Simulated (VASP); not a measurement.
# In4Sb3As (Pmm2) in VASP: single point with r2SCAN

Aim: the single point of In4Sb3As with r2SCAN.

Everything below comes from runs of VASP 6.6.1. Logs are shortened: lines on timing, memory, paths and dates and some standing lists are left out, and cuts for length are marked.

## 1. The cell of the first run

It takes space group Pmm2 (No. 25, orthorhombic). Conventional cell: a = 4.560 Å, b = 9.127 Å, c = 6.436 Å, α = 90.00°, β = 90.00°, γ = 90.00°. As (site symmetry mm2) has 4 In at 2.67 to 2.70 Å within 3.5 Å. Within 3.6 Å of In (site symmetry mm2) lie 2 As at 2.70 Å and 2 Sb at 2.83 Å. In (site symmetry m) has 1 As at 2.67 Å and 3 Sb at 2.82 to 2.85 Å within 3.5 Å. Within 3.7 Å of In (site symmetry mm2) lie 4 Sb at 2.82 Å. Sb (site symmetry m) has 4 In at 2.82 to 2.83 Å within 3.7 Å. Sb (site symmetry mm2) has 4 In at 2.82 to 2.85 Å within 3.7 Å.

## 2. Single point, r2SCAN

POSCAR reads:

```
In4Sb3As
1.0
    4.5595906139      0.0000000000      0.0000000000
    0.0000000000      9.1267196671      0.0000000000
    0.0000000000      0.0000000000      6.4358692648
As In Sb
1 4 3
Direct
    0.0000000000      0.0000000000     -0.0003002280
    0.5000000000      0.0000000000      0.7739170512
    0.0000000000      0.7625935517      0.2414325175
    0.5000000000      0.5000000000      0.7419193254
    0.0000000000      0.2374064483      0.2414325175
    0.5000000000      0.7573901510      0.5003477074
    0.0000000000      0.5000000000      0.0009034014
    0.5000000000      0.2426098490      0.5003477074
```

INCAR.step1 reads:

```
ALGO = Normal
EDIFF = 1E-5
ENCUT = 550
GGA = PE
GGA_COMPAT = False
ISMEAR = -1
LASPH = True
LCHARG = False
LREAL = False
LWAVE = True
NBANDS = 46
NELM = 120
PREC = Accurate
SIGMA = 0.02
```

INCAR.step2 reads:

```
ALGO = Normal
EDIFF = 1E-6
ENCUT = 550
GGA_COMPAT = False
ISIF = 2
ISMEAR = -1
ISTART = 1
LASPH = True
LCHARG = True
LELF = True
LMIXTAU = True
LREAL = False
LVHAR = True
LWAVE = False
METAGGA = R2SCAN
NBANDS = 46
NELM = 120
PREC = Accurate
SIGMA = 0.02
```

KPOINTS reads:

```
k-points
0
Gamma
  6 4 4
```

Potentials or basis: VASP PAW PBE potentials, release 64 (As, In_d, Sb).

The run is started by

```console
> cat potpaw_PBE.64/As/POTCAR potpaw_PBE.64/In_d/POTCAR potpaw_PBE.64/Sb/POTCAR > POTCAR
> cp INCAR.step1 INCAR
> mpirun -np 1 vasp_std > vasp.out
> cp INCAR.step2 INCAR
> mpirun -np 1 vasp_std > vasp.out
```

OUTCAR:

```text
EDIFF = 1E-6
   ENCUT = 550
   ISIF = 2
   ISMEAR = -1
   ISTART = 1
   LASPH = True
   LREAL = False
   METAGGA = R2SCAN
   NELM = 120
   PREC = Accurate

 ion  position               nearest neighbor table
   1  0.000  0.000  1.000-   3 2.67   5 2.67   2 2.70   2 2.70
   2  0.500  0.000  0.774-   1 2.70   1 2.70   8 2.83   6 2.83
   3  0.000  0.763  0.241-   1 2.67   6 2.82   6 2.82   7 2.85
   4  0.500  0.500  0.742-   6 2.82   8 2.82   7 2.82   7 2.82
   5  0.000  0.237  0.241-   1 2.67   8 2.82   8 2.82   7 2.85
   6  0.500  0.757  0.500-   4 2.82   3 2.82   3 2.82   2 2.83
   7  0.000  0.500  0.001-   4 2.82   4 2.82   5 2.85   3 2.85
   8  0.500  0.243  0.500-   4 2.82   5 2.82   5 2.82   2 2.83

  LATTYP: Found a simple orthorhombic cell.
 ALAT       =     4.5595906139
 B/A-ratio  =     1.4115015601
 C/A-ratio  =     2.0016533149

  Lattice vectors:

 A1 = (  -4.5595906139,   0.0000000000,   0.0000000000)
 A2 = (   0.0000000000,   0.0000000000,   6.4358692648)
 A3 = (   0.0000000000,   9.1267196671,   0.0000000000)

Analysis of symmetry for initial positions (statically):
=====================================================================
 Subroutine PRICEL returns:
 Original cell was already a primitive cell.

 Routine SETGRP: Setting up the symmetry group for a
 simple orthorhombic supercell.

 Subroutine GETGRP returns: Found  4 space group operations
 (whereof  4 operations were pure point group operations)
 out of a pool of  8 trial point group operations.

The static configuration has the point symmetry C_2v.

Analysis of symmetry for dynamics (positions and initial velocities):
=====================================================================
 Subroutine PRICEL returns:
 Original cell was already a primitive cell.

 Routine SETGRP: Setting up the symmetry group for a
 simple orthorhombic supercell.

 Subroutine GETGRP returns: Found  4 space group operations
 (whereof  4 operations were pure point group operations)
 out of a pool of  8 trial point group operations.

The dynamic configuration has the point symmetry C_2v.

 Subroutine INISYM returns: Found  4 space group operations
 (whereof  4 operations are pure point group operations),
 and found     1 'primitive' translations

----------------------------------------------------------------------------------------

                                     Primitive cell

  volume of cell :     267.8229

  direct lattice vectors                    reciprocal lattice vectors
     4.559590614  0.000000000  0.000000000     0.219317935  0.000000000  0.000000000
     0.000000000  9.126719667  0.000000000     0.000000000  0.109568392  0.000000000
     0.000000000  0.000000000  6.435869265     0.000000000  0.000000000  0.155379166

  length of vectors
     4.559590614  9.126719667  6.435869265     0.219317935  0.109568392  0.155379166

  position of ions in fractional coordinates (direct lattice)
     0.000000000  0.000000000  0.999699772
     0.500000000  0.000000000  0.773917051
     0.000000000  0.762593552  0.241432518
     0.500000000  0.500000000  0.741919325
     0.000000000  0.237406448  0.241432518
     0.500000000  0.757390151  0.500347707
     0.000000000  0.500000000  0.000903401
     0.500000000  0.242609849  0.500347707

  ion indices of the primitive-cell ions
   primitive index   ion index
                 1           1
                 2           2
                 3           3
                 4           4
                 5           5
                 6           6
                 7           7
                 8           8

----------------------------------------------------------------------------------------

 KPOINTS: k-points

Automatic generation of k-mesh.
 Grid dimensions read from file:
 generate k-points for:    6    4    4

 Generating k-lattice:

  Cartesian coordinates                     Fractional coordinates (reciprocal lattice)
     0.036552989  0.000000000  0.000000000     0.166666667  0.000000000  0.000000000
     0.000000000  0.027392098  0.000000000     0.000000000  0.250000000  0.000000000
     0.000000000  0.000000000  0.038844792     0.000000000  0.000000000  0.250000000

  Length of vectors
     0.036552989  0.027392098  0.038844792

  Shift w.r.t. Gamma in fractional coordinates (k-lattice)
     0.000000000  0.000000000  0.000000000

 Subroutine IBZKPT returns following result:
 ===========================================

 Found     36 irreducible k-points:

 Following reciprocal coordinates:
            Coordinates               Weight
  0.000000  0.000000  0.000000      1.000000
  0.166667  0.000000  0.000000      2.000000
  0.333333  0.000000  0.000000      2.000000
  0.500000  0.000000  0.000000      1.000000
  0.000000  0.250000  0.000000      2.000000
  0.166667  0.250000  0.000000      4.000000
[... 16 lines left out ...]
  0.333333  0.500000  0.250000      4.000000
  0.500000  0.500000  0.250000      2.000000
 [... further k-points ...]
   k-points           NKPTS =     36   k-points in BZ     NKDIM =     36   number of bands    NBANDS=     46
   number of dos      NEDOS =    301   number of ions     NIONS =      8
   total plane-waves  NPLWV = 126000
   dimension x,y,z NGX =    36 NGY =   70 NGZ =   50
   dimension x,y,z NGXF=    72 NGYF=  140 NGZF=  100
   ions per type =               1   4   3
   NGX,Y,Z   is equivalent  to a cutoff of  13.13, 12.75, 12.92 a.u.
   NGXF,Y,Z  is equivalent  to a cutoff of  26.25, 25.50, 25.83 a.u.
 SYSTEM =  unknown system
   PREC   = accura    normal or accurate (medium, high low for compatibility)
   ISTART =      1    job   : 0-new  1-cont  2-samecut
   ICHARG =      0    charge: 1-file 2-atom 10-const
   ISPIN  =      1    spin polarized calculation?
   LNONCOLLINEAR =      F non collinear calculations
   LSORBIT =      F    spin-orbit coupling
   LASPH  =      T    aspherical Exc in radial PAW
   ENCUT  =  550.0 eV  40.42 Ry    6.36 a.u.   8.72 17.45 12.31*2*pi/ulx,y,z
   NELM   =    120;   NELMIN=  2; NELMDL=  0     # of ELM steps
   EDIFF  = 0.1E-05   stopping-criterion for ELM
   LREAL  =      F    real-space projection
   EDIFFG = 0.1E-04   stopping-criterion for IOM
   NSW    =      0    number of steps for IOM
   IBRION =     -1    ionic relax: 0-MD 1-quasi-New 2-CG
   NFREE  =      0    steps in history (QN), initial steepest desc. (CG)
   ISIF   =      2    stress and relaxation
   ISYM   =      2    0-nonsym 1-usesym 2-fastsym
   POTIM  = 0.5000    time-step for ionic-motion
   TEBEG  =    0.0;   TEEND  =   0.0 temperature during run
   PSTRESS=    0.0 pullay stress
   NELECT =      72.0000    total number of electrons
   NUPDOWN=      -1.0000    fix difference up-down
   EMIN   =  10.00;   EMAX   =-10.00  energy-range for DOS
   EFERMI =   0.00;   METHOD = LEGACY
   ISMEAR =    -1;   SIGMA  =   0.02  broadening in eV -4-tet -1-fermi 0-gaus
   EFERMI_NEDOS =   21; number of points for ismear=-14 and -15
   IALGO  =     38    algorithm
   IMIX   =      4    mixing-type and parameters
     AMIX     =   0.40;   BMIX     =  1.00
     AMIX_MAG =   1.60;   BMIX_MAG =  1.00
  volume/ion in A,a.u.               =      33.48       225.92
  Fermi-wavevector in a.u.,A,eV,Ry     =   1.056582  1.996650 15.189066  1.116365
  Thomas-Fermi vector in A             =   2.191823
   LORBIT       =      0    0 simple, 1 ext, 2 COOP (PROOUT), +10 PAW based schemes
   METAGGA = R2SCAN    functional components
   LHFCALC =     F    Hartree Fock is set to
   AEXX    =    0.0000 exact exchange contribution
   IVDW    =     0    specifies the selected vdW correction
   LEPSILON=     F    determine dielectric tensor
   LRPA    =     F    only Hartree local field effects (RPA)
 non-spin polarized calculation
  energy-cutoff  :      550.00
  volume of cell :      267.82
 maximum number of plane-waves:      7880
 NGX is ok and might be reduce to    36
   NGX = 17   NGY = 35   NGZ = 25

 number of electron      71.9999993 magnetization

 Free energy of the ion-electron system (eV)
  ---------------------------------------------------
  ext. energy  EPLUGINS =         0.00000000
  ---------------------------------------------------
  free energy    TOTEN  =      -184.24650289 eV

  energy without entropy =     -184.24569409  energy(sigma->0) =     -184.24609849

 E-fermi :   4.5039     XC(G=0):  -9.1903

 val. band max:        4.4726368742   @ k =   0.0000   0.2500   0.0000
 cond. band min:       4.5103608801   @ k =   0.0000   0.0000   0.0000
 fundamental gap:      0.0377240058
 Fermi energy:         4.5039081274

 k-point     1 :       0.0000    0.0000    0.0000
  band No.  band energies     occupation
      1     -10.6786      2.00000
      2     -10.6177      2.00000
      3     -10.5776      2.00000
      4     -10.5697      2.00000
      5     -10.5467      2.00000
      6     -10.5364      2.00000
[... 38 lines left out ...]
     45       9.1928      0.00000
     46       9.2272      0.00000

 k-point     2 :       0.1667    0.0000    0.0000
  band No.  band energies     occupation
      1     -10.6795      2.00000
      2     -10.6233      2.00000
      3     -10.5903      2.00000
      4     -10.5614      2.00000
      5     -10.5403      2.00000
      6     -10.5369      2.00000
[... 38 lines left out ...]
     45       8.0882      0.00000
     46       8.6611      0.00000

 k-point     3 :       0.3333    0.0000    0.0000
  band No.  band energies     occupation
      1     -10.6876      2.00000
      2     -10.6352      2.00000
      3     -10.5945      2.00000
      4     -10.5594      2.00000
      5     -10.5394      2.00000
      6     -10.5361      2.00000
[... 38 lines left out ...]
     45       9.1372      0.00000
     46       9.5995      0.00000

 k-point     4 :       0.5000    0.0000    0.0000
  band No.  band energies     occupation
      1     -10.6939      2.00000
      2     -10.6414      2.00000
      3     -10.5923      2.00000
      4     -10.5641      2.00000
      5     -10.5398      2.00000
      6     -10.5345      2.00000
[... 920 lines left out ...]
     45       9.0283      0.00000
     46       9.1573      0.00000

 k-point    23 :       0.3333    0.5000    0.2500
  band No.  band energies     occupation
      1     -10.6827      2.00000
      2     -10.6274      2.00000
      3     -10.5902      2.00000
      4     -10.5608      2.00000
      5     -10.5461      2.00000
      6     -10.5339      2.00000
[... 38 lines left out ...]
     45       9.3385      0.00000
     46       9.5289      0.00000

 k-point    24 :       0.5000    0.5000    0.2500
  band No.  band energies     occupation
      1     -10.6892      2.00000
      2     -10.6310      2.00000
      3     -10.5942      2.00000
      4     -10.5626      2.00000
      5     -10.5442      2.00000
      6     -10.5367      2.00000
[... 38 lines left out ...]
     45       9.8389      0.00000
     46       9.8774      0.00000

 [... further k-points ...]

------------------------ aborting loop because EDIFF is reached ----------------------------------------

  FORCE on cell =-STRESS in cart. coord.  units (eV):
  Direction    XX          YY          ZZ          XY          YZ          ZX
  --------------------------------------------------------------------------------------
  -------------------------------------------------------------------------------------
  Total        0.0544282      0.0632724      0.0610181      0.0000000      0.0000000      0.0000000
  in kB        0.3256018      0.3785099      0.3650238      0.0000000      0.0000000      0.0000000
  external PRESSURE =       0.3563785 kB  Pullay stress =       0.0000000 kB

 VOLUME and BASIS-vectors are now :
 -----------------------------------------------------------------------------
  energy-cutoff  :      550.00
  volume of cell :      267.82
      direct lattice vectors                 reciprocal lattice vectors
     4.559590614  0.000000000  0.000000000     0.219317935  0.000000000  0.000000000
     0.000000000  9.126719667  0.000000000     0.000000000  0.109568392  0.000000000
     0.000000000  0.000000000  6.435869265     0.000000000  0.000000000  0.155379166

 POSITION                                       TOTAL-FORCE (eV/Angst)
 -----------------------------------------------------------------------------------
      0.00000      0.00000      6.43394         0.000000      0.000000      0.000414
      2.27980      0.00000      4.98083         0.000000      0.000000      0.001994
      0.00000      6.95998      1.55383         0.000000      0.000350     -0.000089
      2.27980      4.56336      4.77490         0.000000      0.000000     -0.001462
      0.00000      2.16674      1.55383         0.000000     -0.000350     -0.000089
      2.27980      6.91249      3.22017         0.000000     -0.000317     -0.000376
      0.00000      4.56336      0.00581         0.000000      0.000000     -0.000017
      2.27980      2.21423      3.22017         0.000000      0.000317     -0.000376
 -----------------------------------------------------------------------------------
    total drift:                                0.000000      0.000000      0.003792

  FREE ENERGIE OF THE ION-ELECTRON SYSTEM (eV)
  ---------------------------------------------------
  free  energy   TOTEN  =      -184.2465028875 eV

  energy  without entropy=     -184.2456940881  energy(sigma->0) =     -184.24609849
```

Wall time 60 min (1 thread of Intel Xeon 8259CL, shared host); peak memory 0.66 GiB.

Results:

```
Free energy            : -184.2465 eV
Pressure               : 0.0 GPa
Band gap on the k mesh : 0.04 eV (least direct gap 0.07 eV)
```

Levels at points of the mesh, in eV from the valence-band top:
```csv
k point,band 32,band 33,band 34,band 35,band 36,band 37,band 38,band 39,band 40,band 41
"(0.00, 0.00, 0.00)",-1.23,-0.88,-0.11,-0.05,-0.03,0.04,1.61,1.66,2.30,2.58
"(0.50, 0.00, 0.00)",-2.28,-2.25,-2.21,-1.23,-0.89,1.59,1.68,1.70,1.72,2.15
"(0.00, 0.50, 0.00)",-1.74,-1.19,-1.06,-0.42,-0.06,1.28,1.95,2.05,2.15,3.44
"(0.50, 0.50, 0.00)",-2.39,-2.19,-2.06,-2.05,-1.89,2.41,2.43,2.47,2.66,2.82
"(0.00, 0.00, 0.50)",-1.26,-1.02,-0.98,-0.96,-0.82,0.60,1.04,1.85,2.00,2.65
"(0.50, 0.00, 0.50)",-2.73,-1.21,-1.02,-1.01,-0.83,0.63,1.01,3.74,3.84,4.18
"(0.00, 0.50, 0.50)",-1.55,-1.27,-1.07,-1.05,-1.02,1.46,1.99,2.01,2.11,3.64
"(0.50, 0.50, 0.50)",-2.55,-1.75,-1.69,-1.59,-1.51,2.43,2.43,2.63,2.74,3.65
```

Caveat: the PAW data sets were made with another functional, which shifts forces and pressure a little; spin-orbit coupling is left out, which moves the levels of the heavy elements.
